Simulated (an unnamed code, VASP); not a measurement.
**Two plane-wave programs on NaCl**

```
CELL_PARAMETERS angstrom
2.86000 0.00000 0.00000
0.00000 2.86000 0.00000
0.00000 0.00000 2.86000
ATOMIC_POSITIONS crystal
Na 0.00000 0.00000 0.00000
Cl 0.50000 0.50000 0.50000
```

Alike in both runs: task electric field gradients; functional LDA; k mesh 10 × 10 × 10; occupations fermi-dirac, width 0.02 eV; no spin polarisation.

|  | VASP | unnamed code |
| --- | --- | --- |
| version | VASP 6.6.1 | unnamed code |
| potentials or method | VASP PAW LDA potentials, release 64 (Na_pv, Cl) | plane-wave PAW, scalar-relativistic |
| plane-wave cutoff (eV) | 400 | 420 |
| valence electrons in the cell | 14 | 16 |

VASP gave:

| Item | Value |
| --- | --- |
| gap on the k mesh at the Fermi level (eV) | 4.04 |

**Question.** What did the unnamed code give for the same quantities?

**Answer.** gap on the k mesh at the Fermi level (eV): 4.00.

LDA's correlation is that of Perdew and Zunger in VASP and of Perdew and Wang (1992) in the unnamed code. VASP's potentials hold 14 valence electrons a cell and the unnamed code's 16, so a difference there can come from the potentials and not from the codes.

How long it took:

- unnamed code: 1.8 s of wall time on 1 thread of an Arm Neoverse V2, started by `dft run input.yaml --threads 1 --pin off --max-ram 3072MiB --backend cpu --events-out ev --progress --plain --runs-dir out`.

Each time is that of a single run on a shared host, so it is rough. A time includes anything else that the run computed. The unnamed code was a development build. These times show the scale of the cost.
